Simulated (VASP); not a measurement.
# Al4O (Cm) in VASP: further runs

The runs below take Al4O through single point, relaxation of cell and atoms, with PBE.

Everything below comes from runs of VASP 6.6.1. Logs are shortened: lines on timing, memory, paths and dates and some standing lists are left out, and cuts for length are marked.

**1. The cell of the first run**

It takes space group Cm (No. 8, monoclinic). Conventional cell: a = 9.186 Å, b = 5.569 Å, c = 8.248 Å, α = 90.00°, β = 101.10°, γ = 90.00°. Al (site symmetry 1) has 8 Al at 2.67 to 2.88 Å within 3.5 Å. Al (site symmetry 1) has 1 O at 1.84 Å within 2.4 Å. Al (site symmetry m) has 9 Al at 2.67 to 2.96 Å within 3.5 Å. Within 3.5 Å of Al (site symmetry m) lie 9 Al at 2.65 to 3.11 Å and 3 O at 3.18 to 3.24 Å. Within 2.3 Å of Al (site symmetry m) lie 1 O at 1.71 Å. Within 2.3 Å of Al (site symmetry m) lie 2 O at 1.70 to 1.82 Å. Within 2.3 Å of O (site symmetry m) lie 2 Al at 1.70 to 1.71 Å. O (site symmetry m) has 3 Al at 1.82 to 1.84 Å within 2.4 Å.

**2. Single point, PBE**

Contents of INCAR:

```
ALGO = Normal
EDIFF = 1E-7
ENCUT = 520
GGA = PE
ISIF = 2
ISMEAR = 0
LASPH = T
LCHARG = F
LREAL = F
LWAVE = F
NBANDS = 29
NELM = 100
PREC = Accurate
SIGMA = 0.1
```

Contents of KPOINTS:

```
k-points
0
Gamma
  4 4 2
```

Contents of POSCAR:

```
Al4O
1.0
    4.5929125136     -2.7847352432      0.0000000000
    4.5929125136      2.7847352432      0.0000000000
   -1.5878006033      0.0000000000      8.0937368467
Al O
8 2
Direct
    0.4641786017      0.9558032991      0.6777917887
    0.5399345795      0.0656899880      0.3786731056
    0.9558032991      0.4641786017      0.6777917887
    0.0656899880      0.5399345795      0.3786731056
    0.4555950416      0.4555950416      0.6745645318
    0.5644131860      0.5644131860      0.3879512249
    0.9798054023      0.9798054023      0.7982160681
    0.0586430005      0.0586430005      0.2189230492
    0.0291451798      0.0291451798      0.0093113315
    0.8862903246      0.8862903246      0.2978872223
```

Potentials or basis: VASP PAW PBE potentials, release 64 (Al, O).

On the command line:

```sh
$ cat potpaw_PBE.64/Al/POTCAR potpaw_PBE.64/O/POTCAR > POTCAR
$ mpirun -np 1 vasp_std > vasp.out
```

OUTCAR:

```text
EDIFF = 1E-7
   ENCUT = 520
   GGA = PE
   ISIF = 2
   ISMEAR = 0
   LASPH = T
   LREAL = F
   NELM = 100
   PREC = Accurate

 ion  position               nearest neighbor table
   1  0.464  0.956  0.678-   5 2.67   5 2.70   3 2.74   2 2.76   3 2.83   7 2.84   6 2.85   7 2.88

   2  0.540  0.066  0.379-  10 1.84   4 2.64   6 2.65   8 2.72   6 2.73   1 2.76   5 2.89   4 2.93
                             8 3.25
   3  0.956  0.464  0.678-   5 2.67   5 2.70   1 2.74   4 2.76   1 2.83   7 2.84   6 2.85   7 2.88

   4  0.066  0.540  0.379-  10 1.84   2 2.64   6 2.65   8 2.72   6 2.73   3 2.76   5 2.89   2 2.93
                             8 3.25
   5  0.456  0.456  0.675-   1 2.67   3 2.67   3 2.70   1 2.70   6 2.74   4 2.89   2 2.89   7 2.96
                             7 2.96
   6  0.564  0.564  0.388-   4 2.65   2 2.65   2 2.73   4 2.73   5 2.74   1 2.85   3 2.85   8 3.11
                             8 3.11
   7  0.980  0.980  0.798-   9 1.71   3 2.84   1 2.84   3 2.88   1 2.88   5 2.96   5 2.96
   8  0.059  0.059  0.219-   9 1.70  10 1.82   2 2.72   4 2.72   6 3.11   6 3.11   4 3.25   2 3.25

   9  0.029  0.029  0.009-   8 1.70   7 1.71
  10  0.886  0.886  0.298-   8 1.82   4 1.84   2 1.84

  LATTYP: Found a base centered monoclinic cell.
 ALAT       =     9.1858250272
 B/A-ratio  =     0.6063114059
 C/A-ratio  =     0.8979064007
 COS(beta)  =    -0.1925070889

  Lattice vectors:

 A1 = (   4.5929125136,  -2.7847352432,   0.0000000000)
 A2 = (   4.5929125136,   2.7847352432,   0.0000000000)
 A3 = (  -1.5878006033,   0.0000000000,   8.0937368467)

Analysis of symmetry for initial positions (statically):
=====================================================================
 Subroutine PRICEL returns:
 Original cell was already a primitive cell.

 Routine SETGRP: Setting up the symmetry group for a
 base centered monoclinic supercell.

 Subroutine GETGRP returns: Found  2 space group operations
 (whereof  2 operations were pure point group operations)
 out of a pool of  4 trial point group operations.

The static configuration has the point symmetry C_1h.

Analysis of symmetry for dynamics (positions and initial velocities):
=====================================================================
 Subroutine PRICEL returns:
 Original cell was already a primitive cell.

 Routine SETGRP: Setting up the symmetry group for a
 base centered monoclinic supercell.

 Subroutine GETGRP returns: Found  2 space group operations
[... 114 lines left out ...]
   ISIF   =      2    stress and relaxation
   ISYM   =      2    0-nonsym 1-usesym 2-fastsym
   POTIM  = 0.5000    time-step for ionic-motion
   TEBEG  =    0.0;   TEEND  =   0.0 temperature during run
   PSTRESS=    0.0 pullay stress
   NELECT =      36.0000    total number of electrons
   NUPDOWN=      -1.0000    fix difference up-down
   EMIN   =  10.00;   EMAX   =-10.00  energy-range for DOS
   EFERMI =   0.00;   METHOD = LEGACY
   ISMEAR =     0;   SIGMA  =   0.10  broadening in eV -4-tet -1-fermi 0-gaus
   EFERMI_NEDOS =   21; number of points for ismear=-14 and -15
   IALGO  =     38    algorithm
   IMIX   =      4    mixing-type and parameters
     AMIX     =   0.40;   BMIX     =  1.00
     AMIX_MAG =   1.60;   BMIX_MAG =  1.00
  volume/ion in A,a.u.               =      20.70       139.72
  Fermi-wavevector in a.u.,A,eV,Ry     =   0.913746  1.726729 11.359925  0.834931
  Thomas-Fermi vector in A             =   2.038293
   LORBIT       =      0    0 simple, 1 ext, 2 COOP (PROOUT), +10 PAW based schemes
   GGA     = PE    functional components
   LHFCALC =     F    Hartree Fock is set to
   AEXX    =    0.0000 exact exchange contribution
   IVDW    =     0    specifies the selected vdW correction
   LEPSILON=     F    determine dielectric tensor
   LRPA    =     F    only Hartree local field effects (RPA)
 non-spin polarized calculation
 Gauss-broadening in eV      SIGMA  =   0.10
  energy-cutoff  :      520.00
  volume of cell :      207.04
 maximum number of plane-waves:      5602
   NGX = 19   NGY = 19   NGZ = 31

 number of electron      36.0000001 magnetization

 Free energy of the ion-electron system (eV)
  ---------------------------------------------------
  ext. energy  EPLUGINS =         0.00000000
  ---------------------------------------------------
  free energy    TOTEN  =       -45.99920304 eV

  energy without entropy =      -45.97871711  energy(sigma->0) =      -45.98896007

 E-fermi :   4.0689     XC(G=0):  -8.4003

 val. band max:        4.0628483296   @ k =   0.5000   0.0000   0.5000
 cond. band min:       4.2152106909   @ k =   0.2500   0.2500  -0.0000
 fundamental gap:      0.1523623613
 Fermi energy:         4.0688786619

 k-point     1 :       0.0000    0.0000    0.0000
  band No.  band energies     occupation
      1     -16.2194      2.00000
      2     -14.4139      2.00000
      3      -5.3524      2.00000
      4      -3.4997      2.00000
      5      -3.2530      2.00000
      6      -2.9091      2.00000
[... 437 lines left out ...]
     28       8.5669      0.00000
     29       9.2607      0.00000

------------------------ aborting loop because EDIFF is reached ----------------------------------------

  FORCE on cell =-STRESS in cart. coord.  units (eV):
  Direction    XX          YY          ZZ          XY          YZ          ZX
  --------------------------------------------------------------------------------------
  -------------------------------------------------------------------------------------
  Total        0.8715935     -0.1291172     -0.5041499      0.0000000      0.0000000     -0.0033319
  in kB        6.7448673     -0.9991792     -3.9013877      0.0000000      0.0000000     -0.0257843
  external PRESSURE =       0.6147668 kB  Pullay stress =       0.0000000 kB

 VOLUME and BASIS-vectors are now :
 -----------------------------------------------------------------------------
  energy-cutoff  :      520.00
  volume of cell :      207.04
      direct lattice vectors                 reciprocal lattice vectors
     4.592912514 -2.784735243  0.000000000     0.108863384 -0.179550283  0.021356433
     4.592912514  2.784735243  0.000000000     0.108863384  0.179550283  0.021356433
    -1.587800603  0.000000000  8.093736847     0.000000000  0.000000000  0.123552324

 POSITION                                       TOTAL-FORCE (eV/Angst)
 -----------------------------------------------------------------------------------
      5.44565      1.36904      5.48587        -0.012485      0.016395     -0.018439
      2.18032     -1.32065      3.06488         0.121934      0.040989      0.087618
      5.44565     -1.36904      5.48587        -0.012485     -0.016395     -0.018439
      2.18032      1.32065      3.06488         0.121934     -0.040989      0.087618
      3.11394      0.00000      5.45975        -0.027235      0.000000     -0.199672
      4.56861      0.00000      3.13998        -0.141672      0.000000      0.034143
      7.73291      0.00000      6.46055         0.031754      0.000000     -0.005227
      0.19108      0.00000      1.77191        -0.083852      0.000000      0.033594
      0.25294      0.00000      0.07536         0.000602      0.000000     -0.046009
      7.66832      0.00000      2.41102         0.001507      0.000000      0.044813
 -----------------------------------------------------------------------------------
    total drift:                               -0.000867      0.000000     -0.000425

  FREE ENERGIE OF THE ION-ELECTRON SYSTEM (eV)
  ---------------------------------------------------
  free  energy   TOTEN  =       -45.9992030408 eV

  energy  without entropy=      -45.9787171063  energy(sigma->0) =      -45.98896007
```

OSZICAR:

```text
N       E                     dE             d eps       ncg     rms          rms(c)
DAV:   1     0.114282884965E+03    0.11428E+03   -0.13258E+04   812   0.989E+02
DAV:   2    -0.353832655056E+02   -0.14967E+03   -0.14332E+03  1080   0.175E+02
DAV:   3    -0.509068017808E+02   -0.15524E+02   -0.15399E+02  1022   0.574E+01
DAV:   4    -0.511726154429E+02   -0.26581E+00   -0.26564E+00   982   0.843E+00
DAV:   5    -0.511786741069E+02   -0.60587E-02   -0.60585E-02  1127   0.129E+00    0.130E+01
DAV:   6    -0.461132974085E+02    0.50654E+01   -0.23642E+01   978   0.265E+01    0.510E+00
DAV:   7    -0.460713560740E+02    0.41941E-01   -0.19668E+00   887   0.735E+00    0.292E+00
DAV:   8    -0.460114804195E+02    0.59876E-01   -0.51548E-01   985   0.437E+00    0.966E-01
DAV:   9    -0.459906846316E+02    0.20796E-01   -0.93044E-02  1086   0.221E+00    0.265E-01
DAV:  10    -0.459975759161E+02   -0.68913E-02   -0.38361E-02   912   0.947E-01    0.287E-01
DAV:  11    -0.459977138977E+02   -0.13798E-03   -0.48455E-03  1015   0.495E-01    0.936E-02
DAV:  12    -0.459993312814E+02   -0.16174E-02   -0.47729E-03   942   0.398E-01    0.130E-01
DAV:  13    -0.459991345090E+02    0.19677E-03   -0.13811E-03  1038   0.247E-01    0.284E-02
DAV:  14    -0.459991825919E+02   -0.48083E-04   -0.31535E-04   902   0.945E-02    0.109E-02
DAV:  15    -0.459992027650E+02   -0.20173E-04   -0.39353E-05   923   0.370E-02    0.623E-03
DAV:  16    -0.459992029790E+02   -0.21402E-06   -0.48638E-06  1038   0.145E-02    0.253E-03
DAV:  17    -0.459992030596E+02   -0.80543E-07   -0.25242E-06   933   0.873E-03    0.168E-03
DAV:  18    -0.459992030408E+02    0.18794E-07   -0.50714E-07   871   0.463E-03
   1 F= -.45999203E+02 E0= -.45988960E+02  d E =-.204859E-01
```

stdout:

```text
POSCAR found type information on POSCAR AlO
 POSCAR found :  2 types and      10 ions
 scaLAPACK will be used
 LDA part: xc-table for (Slater+PW92), standard interpolation
 POSCAR, INCAR and KPOINTS ok, starting setup
 FFT: planning ... GRIDC
 FFT: planning ... GRID_SOFT
 FFT: planning ... GRID
 WAVECAR not read
 entering main loop
```

Run time: 58 s. Hardware: 1 thread of AMD EPYC 9R45 (Zen 5), shared host; peak memory 0.29 GiB.

What came out:

* Free energy: -45.9992 eV
* Pressure: 0.1 GPa
* Largest force: 0.202 eV/Å
* Band gap on the k mesh: zero (bands 18 and 19 overlap by 0.79 eV)

Forces in eV/Å, atoms in the order of the input:
```
Al  -0.012  0.016 -0.018
Al   0.122  0.041  0.088
Al  -0.012 -0.016 -0.018
Al   0.122 -0.041  0.088
Al  -0.027  0.000 -0.200
Al  -0.142  0.000  0.034
Al   0.032  0.000 -0.005
Al  -0.084  0.000  0.034
O    0.001  0.000 -0.046
O    0.002  0.000  0.045
```

Caveat: the k points lie up to 0.39 Å⁻¹ apart, too coarse for converged energies and pressures of a metal.

**3. Relaxation of cell and atoms, PBE**

Contents of INCAR:

```
PREC = Accurate
ENCUT = 600
EDIFF = 1E-7
ISMEAR = 0
SIGMA = 0.1
LREAL = False
LASPH = True
NELM = 100
ALGO = Fast
ISIF = 3
LWAVE = False
LCHARG = False
GGA = PE
IBRION = 2
NSW = 100
EDIFFG = -0.01
```

Contents of KPOINTS:

```
regular mesh
0
Gamma
  8 8 6
```

POSCAR is that of step 2.

Potentials or basis: VASP PAW PBE potentials, release 64 (Al, O).

On the command line:

```sh
$ cat potpaw_PBE.64/Al/POTCAR potpaw_PBE.64/O/POTCAR > POTCAR
$ mpirun -np 1 vasp_std > vasp.out
```

Run time: 2 h. Hardware: 1 thread of Oxide Virtual Turin-like, shared host; peak memory 0.77 GiB.

It converged, with:

| Quantity | Value |
| --- | --- |
| Free energy | -45.8718 eV |
| Relaxed volume | 20.67 Å³/atom |
| Relaxed cell | a = 5.379 Å, b = 5.379 Å, c = 8.258 Å, α = 99.80°, β = 99.80°, γ = 61.95° |
| Space group after relaxing (to 0.1 Å) | Cm (No. 8) |
| Energy gained by relaxing | 0.4 meV/atom |
| Ionic steps | 13 |
| Pressure after relaxing | 0.0 GPa |
| Largest force after relaxing | 0.007 eV/Å |
| Band gap on the k mesh | zero (bands 18 and 19 overlap by 1.07 eV) |

Forces on the atoms (eV/Å):
```
Al  -0.001  0.006  0.001
Al  -0.002  0.000 -0.005
Al  -0.001 -0.006  0.001
Al  -0.002  0.000 -0.005
Al  -0.002  0.000  0.006
Al   0.003  0.000 -0.001
Al   0.003  0.000  0.005
Al  -0.004  0.000 -0.005
O    0.005  0.000  0.006
O    0.001  0.000 -0.005
```

Step by step:
| step | energy change (eV) | largest force (eV/Å) | pressure (GPa) | volume (Å³) |
| --- | --- | --- | --- | --- |
| 1 | 0.0000 | 0.0813 | 0.02 | 207.04 |
| 2 | -0.0017 | 0.0618 | -0.06 | 207.13 |
| 3 | -0.0019 | 0.0955 | -0.09 | 207.17 |
| 4 | -0.0029 | 0.0593 | -0.01 | 206.92 |
| 5 | -0.0029 | 0.0582 | 0.01 | 206.86 |
| 6 | -0.0033 | 0.0344 | -0.01 | 206.81 |
| 7 | -0.0033 | 0.0464 | -0.02 | 206.78 |
| 8 | -0.0035 | 0.0550 | 0.00 | 206.68 |
| 9 | -0.0035 | 0.0356 | -0.01 | 206.70 |
| 10 | -0.0035 | 0.0287 | 0.02 | 206.62 |
| 11 | -0.0036 | 0.0157 | 0.01 | 206.64 |
| 12 | -0.0036 | 0.0145 | 0.00 | 206.66 |
| 13 | -0.0037 | 0.0074 | -0.02 | 206.69 |

Final structure:
```
Al O
1.0
     4.61224   -2.76834   -0.01269
     4.61224    2.76834   -0.01269
    -1.61687    0.00000    8.09849
Al O
8 2
Direct
  0.46293 0.95577 0.67925
  0.54090 0.06601 0.37858
  0.95577 0.46293 0.67925
  0.06601 0.54090 0.37858
  0.45562 0.45562 0.67349
  0.56488 0.56488 0.38835
  0.97996 0.97996 0.79791
  0.05832 0.05832 0.21902
  0.02916 0.02916 0.00932
  0.88595 0.88595 0.29603
```

Levels at points of the mesh, in eV from the Fermi level:
```
           k point  band 14  band 15  band 16  band 17  band 18  band 19  band 20  band 21  band 22  band 23
(0.00, 0.00, 0.00)    -2.86    -2.44    -1.96    -1.33    -1.07    -0.91    -0.67     0.85     1.48     2.19
(0.50, 0.00, 0.00)    -3.26    -1.94    -1.36    -1.06    -0.27     1.28     1.31     2.04     2.28     2.69
(0.50, 0.50, 0.00)    -3.35    -1.84    -1.57    -0.96    -0.20     1.10     1.62     1.75     2.23     2.53
(0.00, 0.00, 0.50)    -2.63    -2.58    -1.92    -1.35    -1.02    -0.93    -0.60     0.89     1.03     1.80
(0.50, 0.00, 0.50)    -3.27    -1.83    -1.56    -1.04    -0.19     1.26     1.37     2.01     2.22     2.61
(0.50, 0.50, 0.50)    -3.21    -2.12    -1.51    -0.78    -0.20     0.81     1.56     1.69     2.31     2.48
```
